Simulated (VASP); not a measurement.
Crystal: In3As.

```
In As
1.0
    -2.27605    2.27605    4.51854
     2.27605   -2.27605    4.51854
     2.27605    2.27605   -4.51854
In As
3 1
Cartesian
  0.0000 2.2760 2.2593
  2.2760 0.0000 2.2593
  0.0000 0.0000 4.5185
  0.0000 0.0000 0.0000
```

The cell was generated, and may not be a known phase.

```yaml
Program: VASP 6.6.1
Task: relaxation of cell and atoms
Functional: PBE
Potentials_or_basis: VASP PAW PBE potentials, release 64 (In_d, As)
Cutoff: 600 eV
k_mesh: 6 × 6 × 6
Occupations: gaussian, width 0.1 eV
Spin: no spin polarisation
```

At the start: pressure 5.0 GPa; volume 23.41 Å³/atom.

How do energy, volume and symmetry change on relaxing?

Over 8 steps the energy falls by 33.9 meV/atom and the volume is 25.80 Å³/atom (+10.2 %); space group I4/mmm (No. 139, to 0.1 Å) before and after.

The path:
```csv
step,energy change (eV),largest force (eV/Å),pressure (GPa),volume (Å³)
1,0.0000,0.0000,5.03,93.63
2,-0.1302,0.0000,-0.43,103.96
3,-0.1316,0.0000,0.67,102.86
4,-0.1311,0.0000,-0.18,103.54
5,-0.1313,0.0000,-0.28,103.31
6,-0.1315,0.0000,-0.08,103.08
7,-0.1332,0.0000,-0.11,103.12
8,-0.1355,0.0000,-0.09,103.20
```

Final structure:
```xyz
4
Lattice="-2.3684 2.3684 4.5993 2.3684 -2.3684 4.5993 2.3684 2.3684 -4.5993" Properties=species:S:1:pos:R:3 pbc="T T T"
In    0.0000    2.3684    2.2997
In    2.3684    0.0000    2.2997
In    0.0000    0.0000    4.5993
As    0.0000    0.0000    0.0000
```

The PBE cell relaxation behind this (4 atoms in its input) took 11 min of wall time on one MPI rank of AMD EPYC 9R45 (Zen 5). The command was `mpirun -np 1 vasp_std > vasp.out`. The host was shared with other jobs.
